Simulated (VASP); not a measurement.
# Mo3W2 (Fmmm) in VASP: single point with PBE

Aim: the single point of Mo3W2 with PBE.

Program: VASP 6.6.1. These are calculated values, not measurements. Logs are shortened: lines on timing, memory, paths and dates and some standing lists are left out, and cuts for length are marked.

## (1) The cell of the first run

The structure is orthorhombic, space group Fmmm (No. 69). Conventional cell: a = 3.170 Å, b = 4.487 Å, c = 22.411 Å, α = 90.00°, β = 90.00°, γ = 90.00°. Within 3.6 Å of Mo (site symmetry mm2) lie 10 Mo at 2.74 to 3.17 Å and 4 W at 2.75 to 3.17 Å. Within 3.6 Å of Mo (site symmetry mmm) lie 14 Mo at 2.74 to 3.17 Å. W (site symmetry mm2) has 10 W at 2.75 to 3.18 Å and 4 Mo at 2.75 to 3.17 Å within 3.6 Å.

## (2) Single point, PBE

The input, INCAR:

```
PREC     = Accurate       # precision mode
ENCUT    = 520            # plane-wave cutoff, eV
EDIFF    = 1E-6           # SCF threshold, eV
ISMEAR   = 0              # smearing method
SIGMA    = 0.1            # smearing width, eV
LREAL    = F              # projectors in reciprocal space
LASPH    = T              # aspherical terms in the spheres
NELM     = 60             # most SCF steps
ALGO     = Fast           # electronic algorithm
ISIF     = 2              # what is computed and relaxed
LWAVE    = F              # write WAVECAR
LCHARG   = T              # write CHGCAR
GGA      = PE             # functional
LELF     = T              # ELF
LVHAR    = T            
NBANDS   = 43             # bands
```

The input, KPOINTS:

```
Automatic mesh
0
Gamma
  14 14 14
```

The input, POSCAR:

```
Mo3W2
1.0
    0.0000000000      2.2432968989     11.2056348339
    1.5851125721      0.0000000000     11.2056348339
    1.5851125721      2.2432968989      0.0000000000
Mo W
3 2
Direct
    0.9004915664      0.9004915664      0.0995084336
    0.5000000000      0.5000000000      0.5000000000
    0.0995084336      0.0995084336      0.9004915664
    0.6996602127      0.6996602127      0.3003397873
    0.3003397873      0.3003397873      0.6996602127
```

Potentials or basis: VASP PAW PBE potentials, release 64 (Mo_sv, W_sv).

The run is started by

```sh
$ cat potpaw_PBE.64/Mo_sv/POTCAR potpaw_PBE.64/W_sv/POTCAR > POTCAR
$ mpirun -np 1 vasp_std > vasp.out
```

OUTCAR:

```text
PREC = Accurate
   ENCUT = 520
   EDIFF = 1E-6
   ISMEAR = 0
   LREAL = F
   LASPH = T
   NELM = 60
   ISIF = 2
   GGA = PE

 ion  position               nearest neighbor table
   1  0.900  0.900  0.100-   2 2.74   2 2.74   5 2.75   5 2.75   2 3.16   2 3.16   5 3.17   5 3.17

   2  0.500  0.500  0.500-   3 2.74   3 2.74   1 2.74   1 2.74   1 3.16   3 3.16   3 3.16   1 3.16

   3  0.100  0.100  0.900-   2 2.74   2 2.74   4 2.75   4 2.75   2 3.16   2 3.16   4 3.17   4 3.17

   4  0.700  0.700  0.300-   3 2.75   3 2.75   5 2.76   5 2.76   3 3.17   3 3.17   5 3.18   5 3.18

   5  0.300  0.300  0.700-   1 2.75   1 2.75   4 2.76   4 2.76   1 3.17   1 3.17   4 3.18   4 3.18

  LATTYP: Found a face centered orthorhombic cell.
 ALAT       =     3.1702251442
 B/A-ratio  =     1.4152287594
 C/A-ratio  =     7.0692990713

  Lattice vectors:

 A1 = (   0.0000000000,   2.2432968989,  11.2056348339)
 A2 = (   1.5851125721,   0.0000000000,  11.2056348339)
 A3 = (   1.5851125721,   2.2432968989,   0.0000000000)

Analysis of symmetry for initial positions (statically):
=====================================================================
 Subroutine PRICEL returns:
 Original cell was already a primitive cell.

 Routine SETGRP: Setting up the symmetry group for a
 face centered orthorhombic supercell.

 Subroutine GETGRP returns: Found  8 space group operations
 (whereof  8 operations were pure point group operations)
 out of a pool of  8 trial point group operations.

The static configuration has the point symmetry D_2h.

Analysis of symmetry for dynamics (positions and initial velocities):
=====================================================================
 Subroutine PRICEL returns:
 Original cell was already a primitive cell.

 Routine SETGRP: Setting up the symmetry group for a
 face centered orthorhombic supercell.

 Subroutine GETGRP returns: Found  8 space group operations
 (whereof  8 operations were pure point group operations)
 out of a pool of  8 trial point group operations.

The dynamic configuration has the point symmetry D_2h.

 Subroutine INISYM returns: Found  8 space group operations
 (whereof  8 operations are pure point group operations),
 and found     1 'primitive' translations

----------------------------------------------------------------------------------------

[... 92 lines left out ...]
   ISPIN  =      1    spin polarized calculation?
   LNONCOLLINEAR =      F non collinear calculations
   LSORBIT =      F    spin-orbit coupling
   LASPH  =      T    aspherical Exc in radial PAW
   ENCUT  =  520.0 eV  38.22 Ry    6.18 a.u.  21.25 21.04  5.11*2*pi/ulx,y,z
   NELM   =     60;   NELMIN=  2; NELMDL= -5     # of ELM steps
   EDIFF  = 0.1E-05   stopping-criterion for ELM
   LREAL  =      F    real-space projection
   EDIFFG = 0.1E-04   stopping-criterion for IOM
   NSW    =      0    number of steps for IOM
   IBRION =     -1    ionic relax: 0-MD 1-quasi-New 2-CG
   NFREE  =      0    steps in history (QN), initial steepest desc. (CG)
   ISIF   =      2    stress and relaxation
   ISYM   =      2    0-nonsym 1-usesym 2-fastsym
   POTIM  = 0.5000    time-step for ionic-motion
   TEBEG  =    0.0;   TEEND  =   0.0 temperature during run
   PSTRESS=    0.0 pullay stress
   NELECT =      70.0000    total number of electrons
   NUPDOWN=      -1.0000    fix difference up-down
   EMIN   =  10.00;   EMAX   =-10.00  energy-range for DOS
   EFERMI =   0.00;   METHOD = LEGACY
   ISMEAR =     0;   SIGMA  =   0.10  broadening in eV -4-tet -1-fermi 0-gaus
   EFERMI_NEDOS =   21; number of points for ismear=-14 and -15
   IALGO  =     68    algorithm
   IMIX   =      4    mixing-type and parameters
     AMIX     =   0.40;   BMIX     =  1.00
     AMIX_MAG =   1.60;   BMIX_MAG =  1.00
  volume/ion in A,a.u.               =      15.94       107.56
  Fermi-wavevector in a.u.,A,eV,Ry     =   1.567845  2.962797 33.444988  2.458137
  Thomas-Fermi vector in A             =   2.669964
   LORBIT       =      0    0 simple, 1 ext, 2 COOP (PROOUT), +10 PAW based schemes
   GGA     = PE    functional components
   LHFCALC =     F    Hartree Fock is set to
   AEXX    =    0.0000 exact exchange contribution
   IVDW    =     0    specifies the selected vdW correction
   LEPSILON=     F    determine dielectric tensor
   LRPA    =     F    only Hartree local field effects (RPA)
 non-spin polarized calculation
 RMM-DIIS sequential band-by-band and
 Gauss-broadening in eV      SIGMA  =   0.10
  energy-cutoff  :      520.00
  volume of cell :       79.69
 maximum number of plane-waves:      2180
 NGX is ok and might be reduce to    90

 number of electron      69.9999997 magnetization

 Free energy of the ion-electron system (eV)
  ---------------------------------------------------
  ext. energy  EPLUGINS =         0.00000000
  ---------------------------------------------------
  free energy    TOTEN  =       -58.69880287 eV

  energy without entropy =      -58.68014538  energy(sigma->0) =      -58.68947413

 E-fermi :  11.9820     XC(G=0): -13.4145

 val. band max:       11.9819070475   @ k =  -0.1429   0.4286   0.4286
 cond. band min:      11.9821533068   @ k =   0.2143   0.1429  -0.0000
 fundamental gap:      0.0002462593
 Fermi energy:        11.9819622421

 k-point     1 :       0.0000    0.0000    0.0000
  band No.  band energies     occupation
      1     -62.2495      2.00000
      2     -62.1874      2.00000
      3     -49.3377      2.00000
      4     -49.2506      2.00000
      5     -49.1577      2.00000
      6     -26.8131      2.00000
[... 1093 lines left out ...]
     42      13.7322      0.00000
     43      13.8330      0.00000

 [... further k-points ...]
[... 5 lines left out ...]
  --------------------------------------------------------------------------------------
  -------------------------------------------------------------------------------------
  Total        0.2513581      0.2504039      0.2537131      0.0000000      0.0000000      0.0000000
  in kB        5.0534748      5.0342912      5.1008216      0.0000000      0.0000000      0.0000000
  external PRESSURE =       5.0628625 kB  Pullay stress =       0.0000000 kB

 VOLUME and BASIS-vectors are now :
 -----------------------------------------------------------------------------
  energy-cutoff  :      520.00
  volume of cell :       79.69
      direct lattice vectors                 reciprocal lattice vectors
     0.000000000  2.243296899 11.205634834    -0.315435010  0.222886235  0.044620408
     1.585112572  0.000000000 11.205634834     0.315435010 -0.222886235  0.044620408
     1.585112572  2.243296899  0.000000000     0.315435010  0.222886235 -0.044620408

 POSITION                                       TOTAL-FORCE (eV/Angst)
 -----------------------------------------------------------------------------------
      1.58511      2.24330     20.18116         0.000000      0.000000      0.004170
      1.58511      2.24330     11.20563         0.000000     -0.000000      0.000000
      1.58511      2.24330      2.23011         0.000000      0.000000     -0.004170
      1.58511      2.24330     15.68027         0.000000      0.000000     -0.001612
      1.58511      2.24330      6.73100         0.000000      0.000000      0.001612
 -----------------------------------------------------------------------------------
    total drift:                                0.000000      0.000000     -0.000000

  FREE ENERGIE OF THE ION-ELECTRON SYSTEM (eV)
  ---------------------------------------------------
  free  energy   TOTEN  =       -58.6988028716 eV

  energy  without entropy=      -58.6801453836  energy(sigma->0) =      -58.68947413
```

Run time: 2.7 h. Hardware: 1 thread of Oxide Virtual Turin-like, shared host; peak memory 1.2 GiB.

Results:

```yaml
Free_energy: -58.6988 eV
Pressure: 0.5 GPa
Largest_force: 0.004 eV/Å
Band_gap_on_the_k_mesh: zero (bands 35 and 36 overlap by 2.59 eV)
```

Forces on the atoms (eV/Å):
```
Mo   0.000  0.000  0.004
Mo   0.000  0.000  0.000
Mo   0.000  0.000 -0.004
W    0.000  0.000 -0.002
W    0.000  0.000  0.002
```

Caveat: spin-orbit coupling is left out, which moves the levels of the heavy elements.
